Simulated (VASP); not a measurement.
The system is Ho2O.

```xyz
6
Lattice="-3.3898 3.3898 2.7796 3.3898 -3.3898 2.7796 3.3898 3.3898 -2.7796" Properties=species:S:1:pos:R:3 pbc="T T T"
Ho    1.1051    4.4949    0.0000
Ho    2.2847    1.1051    0.0000
Ho    2.2847   -1.1051    2.7796
Ho    1.1051    2.2847    2.7796
O     0.0000    0.0000    1.3898
O     0.0000    0.0000    4.1694
```

The cell was generated, and may not be a known phase.

```yaml
Program: VASP 6.6.1
Task: relaxation of cell and atoms
Functional: PBE
Potentials_or_basis: VASP PAW PBE potentials, release 64 (Ho_3, O), 4f in core
Cutoff: 600 eV
k_mesh: 4 × 4 × 4
Occupations: gaussian, width 0.2 eV
Spin: no spin polarisation
```

At the start: pressure -8.5 GPa; volume 21.29 Å³/atom.

Question: Where does the relaxation end?

Answer: Over 5 steps the energy falls by 242.3 meV/atom and the volume is 18.01 Å³/atom (-15.4 %); space group I4/mcm (No. 140, to 0.1 Å) before and after.

Step by step:
```csv
step,energy change (eV),largest force (eV/Å),pressure (GPa),volume (Å³)
1,0.0000,1.1376,-8.46,127.76
2,-1.3260,0.9412,0.48,107.67
3,-1.3343,0.9116,1.74,106.15
4,-1.4486,0.1984,0.28,107.61
5,-1.4540,0.0155,0.03,108.03
```

Final structure:
```
CELL_PARAMETERS angstrom
-3.07599 3.07599 2.85442
3.07599 -3.07599 2.85442
3.07599 3.07599 -2.85442
ATOMIC_POSITIONS crystal
Ho 0.67656 0.17656 0.85313
Ho 0.17656 0.32344 0.50000
Ho 0.32344 0.82344 0.14687
Ho 0.82344 0.67656 0.50000
O 0.25000 0.25000 0.00000
O 0.75000 0.75000 0.00000
```

Caveat: the k points lie up to 0.38 Å⁻¹ apart in the final cell; the volume moved by over 15 % at a fixed basis, so the end points are rough; the highest band is partly filled, so the run has too few bands; the run has no spin polarisation.

The PBE cell relaxation behind this (6 atoms in its input) took 5.4 min (wall time) on one MPI rank of Intel Xeon Platinum 8259CL (Skylake/Cascade Lake). Command: `mpirun -np 1 vasp_std > vasp.out`. The host was shared with other jobs.
